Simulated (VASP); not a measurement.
Input of a VASP 6.6.1 run:

INCAR

```
SYSTEM = GeSb2Te4
  PREC = Accurate
  ENCUT = 500
  EDIFF = 1E-6
  ISMEAR = 0
  SIGMA = 0.1
  LREAL = .FALSE.
  LASPH = .TRUE.
  NELM = 120
  ALGO = Normal
  ISIF = 2
  LWAVE = .FALSE.
  LCHARG = .TRUE.
  LELF = .TRUE.
  LVHAR = .TRUE.
  NBANDS = 33
  GGA_COMPAT = .FALSE.
```

The input KPOINTS:

```
regular mesh
0
G
  4 4 4
  0 0 0
```

The input POSCAR:

```
GeSb2Te4
1.0
   -3.0595750000      3.0595750000      6.0514150000
    3.0595750000     -3.0595750000      6.0514150000
    3.0595750000      3.0595750000     -6.0514150000
Ge Sb Te
1 2 4
Direct
    0.0000000000      0.0000000000      0.0000000000
    0.5000000000      0.5000000000      0.0000000000
    0.2500000000      0.7500000000      0.5000000000
    0.5016200000      0.0016200000      0.5000000000
    0.2481620000      0.2481620000      0.0000000000
    0.9983800000      0.4983800000      0.5000000000
    0.7518380000      0.7518380000      0.0000000000
```

Potentials or basis: VASP PAW LDA potentials, release 64 (Ge_d, Sb, Te).

Run with:

```bash
$ cat potpaw_LDA.64/Ge_d/POTCAR potpaw_LDA.64/Sb/POTCAR potpaw_LDA.64/Te/POTCAR > POTCAR
$ mpirun -np 1 vasp_std > vasp.out
```

Q: Estimate the pressure.

A: -3.3 GPa.

Q: Predict the largest force.

A: 0.131 eV/Å.

Q: What does it give for the band gap on the k mesh?

A: Zero (bands 24 and 25 overlap by 0.09 eV).

Forces in eV/Å, atoms in the order of the input:
```
Ge   0.000  0.000  0.000
Sb   0.000  0.000  0.000
Sb   0.000  0.000  0.000
Te   0.000  0.000 -0.131
Te   0.000  0.000 -0.073
Te   0.000  0.000  0.131
Te   0.000  0.000  0.073
```

Caveat: the cell stands under tension; spin-orbit coupling is left out, which moves the levels of the heavy elements.

Cost: the LDA single point behind this (7 atoms in its input) took 2.4 min (wall time) on one MPI rank of Intel Xeon 8481C. The host was shared, so the time is rough.
